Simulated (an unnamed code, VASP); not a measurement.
Ge: VASP beside the unnamed code

```xyz
2
Lattice="0.0000 2.8108 2.8108 2.8108 0.0000 2.8108 2.8108 2.8108 0.0000" Properties=species:S:1:pos:R:3 pbc="T T T"
Ge    0.0000    0.0000    0.0000
Ge    1.4054    1.4054    1.4054
```

Alike in both runs: functional LDA; k mesh 12 × 12 × 12; occupations gaussian, width 0.1 eV; no spin polarisation.

The unnamed code relaxed the structure, and its values are those at the end. VASP's run is a single point on that final structure, the one shown.

```csv
,VASP,unnamed code
version,VASP 6.6.1,unnamed code
potentials or method,"VASP PAW LDA potentials, release 64 (Ge_d), cutoff 500 eV","scalar-relativistic, plane waves, PAW"
valence electrons in the cell,28,28
```

The unnamed code gave:

- gap on the k mesh at the Fermi level (eV): none
- pressure (GPa): 0.0

What did VASP give for the same quantities?

gap on the k mesh at the Fermi level (eV): none; pressure (GPa): 0.2.

LDA's correlation is that of Perdew and Zunger in VASP and of Perdew and Wang (1992) in the unnamed code. A gap of «none» marks a metal or a gap that the smearing closes.

Run times:

|  | VASP | unnamed code |
| --- | --- | --- |
| wall time | not given | 5.1 s |
| run on | 1 core | 2 threads |
| processor | Intel Xeon Platinum 8375C (Ice Lake) | AMD EPYC 7R13 (Zen 3) |
| launch command | `mpirun -np 1 vasp_std > vasp.out` | `dft run input.yaml --threads 2 --pin off --max-ram 22528MiB --backend cpu --events-out ev --progress --plain --runs-dir out` |

Each run was timed once on a host shared with other jobs, which can slow it. The unnamed code's time covers its whole relaxation, of 5 steps. The unnamed code was a development build.
